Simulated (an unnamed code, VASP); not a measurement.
**One calculation of As, two programs**

```
As
1.0
     3.83229    0.00000    0.00000
    -1.91615    3.31886    0.00000
     0.00000    0.00000    6.32328
As
4
Direct
  0.33333 0.66667 0.43750
  0.66667 0.33333 0.93750
  0.66667 0.33333 0.56250
  0.33333 0.66667 0.06250
```

Alike in both runs: task relaxation of cell and atoms; functional PBEsol; k mesh 6 × 6 × 4; occupations gaussian, width 0.1 eV; no spin polarisation.

|  | VASP | unnamed code |
| --- | --- | --- |
| version | VASP 6.6.1 | unnamed code |
| potentials or method | VASP PAW PBE potentials, release 64 (As), cutoff 600 eV | scalar-relativistic, plane waves, PAW |
| valence electrons in the cell | 20 | 60 |

```tsv
	VASP	unnamed code	unnamed code less VASP
gap on the k mesh at the Fermi level, each at its own relaxed structure (eV)	none	none	-
relaxed volume (Å³/atom)	25.33	25.13	-0.199
relaxed cell length with the largest relative difference (Å)	5.630	5.613	-0.0168
```

VASP's potentials were made for PBE, not for PBEsol. A gap of «none» marks a metal or a gap that the smearing closes. VASP's potentials hold 20 valence electrons a cell and the unnamed code's 60, so a difference there can come from the potentials and not from the codes.

Noted on VASP's run: the volume moved by over 15 %.
